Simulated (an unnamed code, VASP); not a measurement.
# Si2Mo in VASP and in the unnamed code

```
Mo Si
1.0
    -1.63138    1.63138    4.00759
     1.63138   -1.63138    4.00759
     1.63138    1.63138   -4.00759
Mo Si
1 2
Direct
  0.00000 0.00000 0.00000
  0.66700 0.66700 0.00000
  0.33300 0.33300 0.00000
```

Alike in both runs: task single point; functional r2SCAN; dispersion D3(BJ); k mesh 12 × 12 × 12; occupations fermi-dirac, width 0.05 eV; no spin polarisation.

```csv
,VASP,unnamed code
version,VASP 6.6.1,unnamed code
potentials or method,"VASP PAW PBE potentials, release 64 (Mo_sv, Si)",unnamed-code PAW
plane-wave cutoff (eV),520,500
valence electrons in the cell,22,22
```

The unnamed code gave:

| Property | Result |
| --- | --- |
| gap on the k mesh at the Fermi level (eV) | none |
| pressure (GPa) | -15.4 |
| traceless stress, the component that is largest in VASP (GPa) | -2.76 |
| rms of the force components (eV/Å) | 0.215 |

Problem. Which values does VASP return?

Solution. gap on the k mesh at the Fermi level (eV): none; pressure (GPa): -15.1; traceless stress, the component that is largest in VASP (GPa): -2.78; rms of the force components (eV/Å): 0.211.

VASP's potentials were made for PBE, not for r2SCAN. Atom by atom the forces differ by 0.003 eV/Å (rms over components). A gap of «none» marks a metal or a gap that the smearing closes.

Time and hardware:

- unnamed code: 7.1 s of wall time on 2 threads of an Arm Neoverse V1, started by `dft run input.yaml --threads 2 --pin off --max-ram 5120MiB --backend cpu --events-out ev --progress --plain --runs-dir out`.

Each time is that of a single run on a host shared with other jobs, which can slow it. A run may also have computed things that aren't shown. The unnamed code was a development build. These times show the scale of the cost.
